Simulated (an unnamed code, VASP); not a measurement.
## One calculation of YbRe, two programs

POSCAR

```
YbRe
1.0
    3.4262793064      0.0000000000      0.0000000000
    0.0000000000      3.4262793064      0.0000000000
    0.0000000000      0.0000000000      3.4262793064
Yb Re
1 1
Direct
    0.0000000000      0.0000000000      0.0000000000
    0.5000000000      0.5000000000      0.5000000000
```

The input INCAR.step1:

```
ALGO = Normal
EDIFF = 1E-4
ENCUT = 520
GGA = PE
ISMEAR = 0
LASPH = T
LCHARG = F
LREAL = F
LWAVE = T
NBANDS = 22
NELM = 60
PREC = Accurate
SIGMA = 0.05
```

The input INCAR.step2:

```
ALGO = Normal
EDIFF = 1E-6
ENCUT = 520
ISIF = 2
ISMEAR = 0
ISTART = 1
LASPH = T
LCHARG = T
LELF = T
LMIXTAU = T
LREAL = F
LVHAR = T
LWAVE = F
METAGGA = R2SCAN
NBANDS = 22
NELM = 60
PREC = Accurate
SIGMA = 0.05
```

The input KPOINTS:

```
k-points
0
Gamma
  10 10 10
```

Input for the unnamed code:

```yaml
crystal:
  lattice:
    - [3.4262793064, 0.0, 0.0]
    - [0.0, 3.4262793064, 0.0]
    - [0.0, 0.0, 3.4262793064]
  atoms:
    - { symbol: Yb, position: [0.0, 0.0, 0.0] }
    - { symbol: Re, position: [0.5, 0.5, 0.5] }
basis:
  ecutwfc: 500
  ecutrho_ratio: 4
kpoints:
  mp_grid: { grid: [10, 10, 10] }
hamiltonian:
  xc: r2scan
scf:
  occupations: { method: gaussian, width: 0.05 }
output:
  forces: true
  stress: true
  eigenvalues: true
```

Alike in both runs: task single point; functional r2SCAN; k mesh 10 × 10 × 10; occupations gaussian, width 0.05 eV; no spin polarisation.

|  | VASP | unnamed code |
| --- | --- | --- |
| version | VASP 6.6.1 | unnamed code |
| potentials or method | VASP PAW PBE potentials, release 64 (Yb, Re) | scalar-relativistic, plane waves, PAW |
| plane-wave cutoff (eV) | 520 | 500 |
| valence electrons in the cell | 31 | 39 |

|  | VASP | unnamed code | unnamed code less VASP |
| --- | --- | --- | --- |
| gap on the k mesh at the Fermi level (eV) | none | none | - |
| pressure (GPa) | -7.0 | -7.4 | -0.37 |

VASP's potentials were made for PBE, not for r2SCAN. A gap of «none» marks a metal or a gap that the smearing closes. The functional is the same, so the differences come from potentials, cutoffs and numerics. VASP's potentials hold 31 valence electrons a cell and the unnamed code's 39, so a difference there can come from the potentials and not from the codes.

Spin-orbit coupling is off throughout.

How long it took:

- unnamed code: 5.1 s of wall time on 2 threads of an Arm Neoverse V2, started by `dft run input.yaml --threads 2 --pin off --max-ram 2662MiB --backend cpu --events-out ev --progress --plain --runs-dir out`.

Each run was timed once on a shared host, so it is rough. A run may also have computed things that aren't shown. The unnamed code was a development build. These times show the scale of the cost.
